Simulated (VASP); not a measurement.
# SiMo3 (Pm-3n) in VASP: single point with PBE

Aim: the single point of SiMo3 with PBE.

Everything below comes from runs of VASP 6.6.1. Logs are shortened: lines on timing, memory, paths and dates and some standing lists are left out, and cuts for length are marked.

### 1 The cell of the first run

It takes space group Pm-3n (No. 223, cubic). The conventional cell has a = 4.887 Å, b = 4.887 Å, c = 4.887 Å, α = 90.00°, β = 90.00°, γ = 90.00°. Within 3.6 Å of Si (site symmetry m-3) lie 12 Mo at 2.73 Å. Within 3.2 Å of Mo (site symmetry -4m2) lie 10 Mo at 2.44 to 2.99 Å and 4 Si at 2.73 Å.

### 2 Single point, PBE

Input file INCAR:

```
PREC = Accurate
ENCUT = 500
EDIFF = 1E-6
ISMEAR = -1
SIGMA = 0.1
LREAL = False
LASPH = True
NELM = 120
ALGO = Normal
ISIF = 2
LWAVE = False
LCHARG = False
GGA = PE
NBANDS = 56
GGA_COMPAT = False
```

Input file KPOINTS:

```
Automatic mesh
0
Gamma
  7 7 7
```

Input file POSCAR:

```
SiMo3
1.0
    4.8871360000      0.0000000000      0.0000000000
    0.0000000000      4.8871360000      0.0000000000
    0.0000000000      0.0000000000      4.8871360000
Si Mo
2 6
Direct
    0.0000000000      0.0000000000      0.0000000000
    0.5000000000      0.5000000000      0.5000000000
    0.2500000000      0.0000000000      0.5000000000
    0.5000000000      0.7500000000      0.0000000000
    0.7500000000      0.0000000000      0.5000000000
    0.5000000000      0.2500000000      0.0000000000
    0.0000000000      0.5000000000      0.7500000000
    0.0000000000      0.5000000000      0.2500000000
```

Potentials or basis: VASP PAW PBE potentials, release 64 (Si, Mo_sv).

On the command line:

```sh
cat potpaw_PBE.64/Si/POTCAR potpaw_PBE.64/Mo_sv/POTCAR > POTCAR
mpirun -np 1 vasp_std > vasp.out
```

OUTCAR:

```text
PREC = Accurate
   ENCUT = 500
   EDIFF = 1E-6
   ISMEAR = -1
   LREAL = False
   LASPH = True
   NELM = 120
   ISIF = 2
   GGA = PE

 ion  position               nearest neighbor table
   1  0.000  0.000  0.000-   3 2.73   4 2.73   5 2.73   6 2.73   7 2.73   8 2.73   3 2.73   5 2.73
                             7 2.73   8 2.73   4 2.73   6 2.73
   2  0.500  0.500  0.500-   3 2.73   4 2.73   5 2.73   6 2.73   7 2.73   8 2.73   4 2.73   6 2.73
                             3 2.73   5 2.73   7 2.73   8 2.73
   3  0.250  0.000  0.500-   5 2.44   5 2.44   1 2.73   1 2.73   2 2.73   2 2.73   8 2.99   4 2.99
                             4 2.99   6 2.99   6 2.99   7 2.99   8 2.99   7 2.99
   4  0.500  0.750  0.000-   6 2.44   6 2.44   1 2.73   2 2.73   2 2.73   1 2.73   8 2.99   5 2.99
                             3 2.99   5 2.99   3 2.99   7 2.99   7 2.99   8 2.99
   5  0.750  0.000  0.500-   3 2.44   3 2.44   1 2.73   1 2.73   2 2.73   2 2.73   8 2.99   4 2.99
                             4 2.99   6 2.99   6 2.99   7 2.99   8 2.99   7 2.99
   6  0.500  0.250  0.000-   4 2.44   4 2.44   1 2.73   2 2.73   2 2.73   1 2.73   8 2.99   3 2.99
                             3 2.99   5 2.99   5 2.99   7 2.99   7 2.99   8 2.99
   7  0.000  0.500  0.750-   8 2.44   8 2.44   1 2.73   2 2.73   1 2.73   2 2.73   3 2.99   4 2.99
                             5 2.99   3 2.99   5 2.99   6 2.99   4 2.99   6 2.99
   8  0.000  0.500  0.250-   7 2.44   7 2.44   1 2.73   2 2.73   1 2.73   2 2.73   3 2.99   4 2.99
                             5 2.99   3 2.99   5 2.99   6 2.99   4 2.99   6 2.99

  LATTYP: Found a simple cubic cell.
 ALAT       =     4.8871360000

  Lattice vectors:

 A1 = (   4.8871360000,   0.0000000000,   0.0000000000)
 A2 = (   0.0000000000,   4.8871360000,   0.0000000000)
 A3 = (   0.0000000000,   0.0000000000,   4.8871360000)

Analysis of symmetry for initial positions (statically):
=====================================================================
 Subroutine PRICEL returns:
 Original cell was already a primitive cell.

 Routine SETGRP: Setting up the symmetry group for a
 simple cubic supercell.

 Subroutine GETGRP returns: Found 48 space group operations
 (whereof 24 operations were pure point group operations)
 out of a pool of 48 trial point group operations.

The static configuration has the point symmetry T_h .
 The point group associated with its full space group is O_h .

Analysis of symmetry for dynamics (positions and initial velocities):
=====================================================================
 Subroutine PRICEL returns:
 Original cell was already a primitive cell.

 Routine SETGRP: Setting up the symmetry group for a
 simple cubic supercell.

 Subroutine GETGRP returns: Found 48 space group operations
 (whereof 24 operations were pure point group operations)
 out of a pool of 48 trial point group operations.

The dynamic configuration has the point symmetry T_h .
 The point group associated with its full space group is O_h .

 Subroutine INISYM returns: Found 48 space group operations
 (whereof 24 operations are pure point group operations),
 and found     1 'primitive' translations

----------------------------------------------------------------------------------------

                                     Primitive cell

  volume of cell :     116.7248

  direct lattice vectors                    reciprocal lattice vectors
     4.887136000  0.000000000  0.000000000     0.204618820  0.000000000  0.000000000
     0.000000000  4.887136000  0.000000000     0.000000000  0.204618820  0.000000000
     0.000000000  0.000000000  4.887136000     0.000000000  0.000000000  0.204618820

  length of vectors
     4.887136000  4.887136000  4.887136000     0.204618820  0.204618820  0.204618820

  position of ions in fractional coordinates (direct lattice)
     0.000000000  0.000000000  0.000000000
     0.500000000  0.500000000  0.500000000
     0.250000000  0.000000000  0.500000000
     0.500000000  0.750000000  0.000000000
     0.750000000  0.000000000  0.500000000
     0.500000000  0.250000000  0.000000000
     0.000000000  0.500000000  0.750000000
     0.000000000  0.500000000  0.250000000

  ion indices of the primitive-cell ions
   primitive index   ion index
                 1           1
                 2           2
                 3           3
                 4           4
                 5           5
                 6           6
                 7           7
                 8           8

----------------------------------------------------------------------------------------

 KPOINTS: Automatic mesh

Automatic generation of k-mesh.
 Grid dimensions read from file:
 generate k-points for:    7    7    7

 Generating k-lattice:

  Cartesian coordinates                     Fractional coordinates (reciprocal lattice)
     0.029231260  0.000000000  0.000000000     0.142857143  0.000000000  0.000000000
     0.000000000  0.029231260  0.000000000     0.000000000  0.142857143  0.000000000
     0.000000000  0.000000000  0.029231260     0.000000000  0.000000000  0.142857143

  Length of vectors
     0.029231260  0.029231260  0.029231260

  Shift w.r.t. Gamma in fractional coordinates (k-lattice)
     0.000000000  0.000000000  0.000000000

 Subroutine IBZKPT returns following result:
 ===========================================

 Found     20 irreducible k-points:

 Following reciprocal coordinates:
            Coordinates               Weight
  0.000000  0.000000  0.000000      1.000000
  0.142857  0.000000  0.000000      6.000000
  0.285714  0.000000  0.000000      6.000000
  0.428571  0.000000  0.000000      6.000000
  0.142857  0.142857  0.000000     12.000000
  0.285714  0.142857  0.000000     24.000000
[... 12 lines left out ...]
  0.428571  0.428571  0.285714     24.000000
  0.428571  0.428571  0.428571      8.000000
   k-points           NKPTS =     20   k-points in BZ     NKDIM =     20   number of bands    NBANDS=     56
   number of dos      NEDOS =    301   number of ions     NIONS =      8
   total plane-waves  NPLWV =  46656
   dimension x,y,z NGX =    36 NGY =   36 NGZ =   36
   dimension x,y,z NGXF=    72 NGYF=   72 NGZF=   72
   ions per type =               2   6
   NGX,Y,Z   is equivalent  to a cutoff of  12.25, 12.25, 12.25 a.u.
   NGXF,Y,Z  is equivalent  to a cutoff of  24.49, 24.49, 24.49 a.u.
 SYSTEM =  unknown system
   PREC   = accura    normal or accurate (medium, high low for compatibility)
   ISTART =      0    job   : 0-new  1-cont  2-samecut
   ICHARG =      2    charge: 1-file 2-atom 10-const
   ISPIN  =      1    spin polarized calculation?
   LNONCOLLINEAR =      F non collinear calculations
   LSORBIT =      F    spin-orbit coupling
   LASPH  =      T    aspherical Exc in radial PAW
   ENCUT  =  500.0 eV  36.75 Ry    6.06 a.u.   8.91  8.91  8.91*2*pi/ulx,y,z
   NELM   =    120;   NELMIN=  2; NELMDL= -5     # of ELM steps
   EDIFF  = 0.1E-05   stopping-criterion for ELM
   LREAL  =      F    real-space projection
   EDIFFG = 0.1E-04   stopping-criterion for IOM
   NSW    =      0    number of steps for IOM
   IBRION =     -1    ionic relax: 0-MD 1-quasi-New 2-CG
   NFREE  =      0    steps in history (QN), initial steepest desc. (CG)
   ISIF   =      2    stress and relaxation
   ISYM   =      2    0-nonsym 1-usesym 2-fastsym
   POTIM  = 0.5000    time-step for ionic-motion
   TEBEG  =    0.0;   TEEND  =   0.0 temperature during run
   PSTRESS=    0.0 pullay stress
   NELECT =      92.0000    total number of electrons
   NUPDOWN=      -1.0000    fix difference up-down
   EMIN   =  10.00;   EMAX   =-10.00  energy-range for DOS
   EFERMI =   0.00;   METHOD = LEGACY
   ISMEAR =    -1;   SIGMA  =   0.10  broadening in eV -4-tet -1-fermi 0-gaus
   EFERMI_NEDOS =   21; number of points for ismear=-14 and -15
   IALGO  =     38    algorithm
   IMIX   =      4    mixing-type and parameters
     AMIX     =   0.40;   BMIX     =  1.00
     AMIX_MAG =   1.60;   BMIX_MAG =  1.00
  volume/ion in A,a.u.               =      14.59        98.46
  Fermi-wavevector in a.u.,A,eV,Ry     =   1.512225  2.857690 31.114126  2.286824
  Thomas-Fermi vector in A             =   2.622177
   LORBIT       =      0    0 simple, 1 ext, 2 COOP (PROOUT), +10 PAW based schemes
   GGA     = PE    functional components
   LHFCALC =     F    Hartree Fock is set to
   AEXX    =    0.0000 exact exchange contribution
   IVDW    =     0    specifies the selected vdW correction
   LEPSILON=     F    determine dielectric tensor
   LRPA    =     F    only Hartree local field effects (RPA)
 non-spin polarized calculation
  energy-cutoff  :      500.00
  volume of cell :      116.72
 maximum number of plane-waves:      2982
 NGX is ok and might be reduce to    36

 number of electron      91.9999980 magnetization

 Free energy of the ion-electron system (eV)
  ---------------------------------------------------
  ext. energy  EPLUGINS =         0.00000000
  ---------------------------------------------------
  free energy    TOTEN  =       -79.05930113 eV

  energy without entropy =      -78.94161116  energy(sigma->0) =      -79.00045615

 E-fermi :  12.7883     XC(G=0): -13.1190

 val. band max:       12.7778668912   @ k =   0.4286   0.2857   0.1429
 cond. band min:      12.7971174854   @ k =   0.4286   0.1429   0.1429
 fundamental gap:      0.0192505942
 Fermi energy:        12.7882729578

 k-point     1 :       0.0000    0.0000    0.0000
  band No.  band energies     occupation
      1     -48.4940      2.00000
      2     -48.3778      2.00000
      3     -48.3778      2.00000
      4     -48.0459      2.00000
      5     -48.0459      2.00000
      6     -48.0459      2.00000
[... 48 lines left out ...]
     55      15.5201      0.00000
     56      15.5326      0.00000

 k-point     2 :       0.1429    0.0000    0.0000
  band No.  band energies     occupation
      1     -48.4848      2.00000
      2     -48.3822      2.00000
      3     -48.3656      2.00000
      4     -48.0645      2.00000
      5     -48.0459      2.00000
      6     -48.0459      2.00000
[... 1055 lines left out ...]
  band No.  band energies     occupation
      1     -48.2869      2.00000
      2     -48.2715      2.00000
      3     -48.2715      2.00000
      4     -48.1963      2.00000
      5     -48.1963      2.00000
      6     -48.1868      2.00000
[... 48 lines left out ...]
     55      14.4554      0.00000
     56      14.7865      0.00000

------------------------ aborting loop because EDIFF is reached ----------------------------------------

  FORCE on cell =-STRESS in cart. coord.  units (eV):
  Direction    XX          YY          ZZ          XY          YZ          ZX
  --------------------------------------------------------------------------------------
  -------------------------------------------------------------------------------------
  Total        2.4465842      2.4465842      2.4465842     -0.0000000     -0.0000000     -0.0000000
  in kB       33.5820703     33.5820703     33.5820703     -0.0000000     -0.0000000     -0.0000000
  external PRESSURE =      33.5820703 kB  Pullay stress =       0.0000000 kB

 VOLUME and BASIS-vectors are now :
 -----------------------------------------------------------------------------
  energy-cutoff  :      500.00
  volume of cell :      116.72
      direct lattice vectors                 reciprocal lattice vectors
     4.887136000  0.000000000  0.000000000     0.204618820  0.000000000  0.000000000
     0.000000000  4.887136000  0.000000000     0.000000000  0.204618820  0.000000000
     0.000000000  0.000000000  4.887136000     0.000000000  0.000000000  0.204618820

 POSITION                                       TOTAL-FORCE (eV/Angst)
 -----------------------------------------------------------------------------------
      0.00000      0.00000      0.00000         0.000000      0.000000     -0.000000
      2.44357      2.44357      2.44357         0.000000      0.000000     -0.000000
      1.22178      0.00000      2.44357         0.000000     -0.000000      0.000000
      2.44357      3.66535      0.00000         0.000000      0.000000     -0.000000
      3.66535      0.00000      2.44357        -0.000000      0.000000     -0.000000
      2.44357      1.22178      0.00000        -0.000000     -0.000000      0.000000
      0.00000      2.44357      3.66535         0.000000      0.000000     -0.000000
      0.00000      2.44357      1.22178         0.000000     -0.000000      0.000000
 -----------------------------------------------------------------------------------
    total drift:                                0.000000      0.000000     -0.000000

  FREE ENERGIE OF THE ION-ELECTRON SYSTEM (eV)
  ---------------------------------------------------
  free  energy   TOTEN  =       -79.0593011313 eV

  energy  without entropy=      -78.9416111635  energy(sigma->0) =      -79.00045615
```

Wall time 3 min (1 thread of Intel Xeon 8481C, shared host); peak memory 0.25 GiB.

What came out:

```
Free energy            : -79.0593 eV
Pressure               : 3.4 GPa
Band gap on the k mesh : zero (bands 46 and 47 overlap by 1.97 eV)
```

Caveat: the cell stands under pressure.
